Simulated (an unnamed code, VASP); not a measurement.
**Two plane-wave programs on PbS**

```xyz
4
Lattice="2.9839 -2.9829 0.0000 2.9839 2.9829 0.0000 -1.0987 0.0000 11.1678" Properties=species:S:1:pos:R:3 pbc="T T T"
Pb    0.9419    0.0000    4.1568
Pb    3.9271    0.0000    7.0110
S     3.9253    0.0000    4.3525
S     0.9437    0.0000    6.8154
```

Alike in both runs: task relaxation of cell and atoms; functional PBE; k mesh 6 × 6 × 4; occupations gaussian, width 0.02 eV; no spin polarisation.

|  | VASP | unnamed code |
| --- | --- | --- |
| version | VASP 6.6.1 | unnamed code |
| potentials or method | VASP PAW PBE potentials, release 64 (Pb_d, S) | scalar-relativistic, plane waves, PAW |
| plane-wave cutoff (eV) | 600 | 420 |
| valence electrons in the cell | 40 | 40 |

The unnamed code gave:

```
gap on the k mesh at the Fermi level, each at its own relaxed structure (eV)  : 2.07
relaxed volume (Å³/atom)                                                      : 50.32
relaxed length of the cell vector where the two differ most in proportion (Å) : 11.221
```

What did VASP give for the same quantities?

gap on the k mesh at the Fermi level, each at its own relaxed structure (eV): 2.06; relaxed volume (Å³/atom): 50.60; relaxed length of the cell vector where the two differ most in proportion (Å): 11.283.

Spin-orbit coupling is off throughout.

How long it took:

|  | VASP | unnamed code |
| --- | --- | --- |
| wall time | not given | 61 s |
| run on | 1 core | 1 thread |
| processor | Intel Xeon 8259CL | Arm Neoverse V2 |
| launch command | `mpirun -np 1 vasp_std > vasp.out` | `dft run input.yaml --threads 1 --pin off --max-ram 2560MiB --backend cpu --events-out ev --progress --plain --runs-dir out` |

Each run was timed once on a shared host, so it is rough. The unnamed code's time covers its whole relaxation, of 5 steps. The unnamed code was a development build. These times show the scale of the cost.
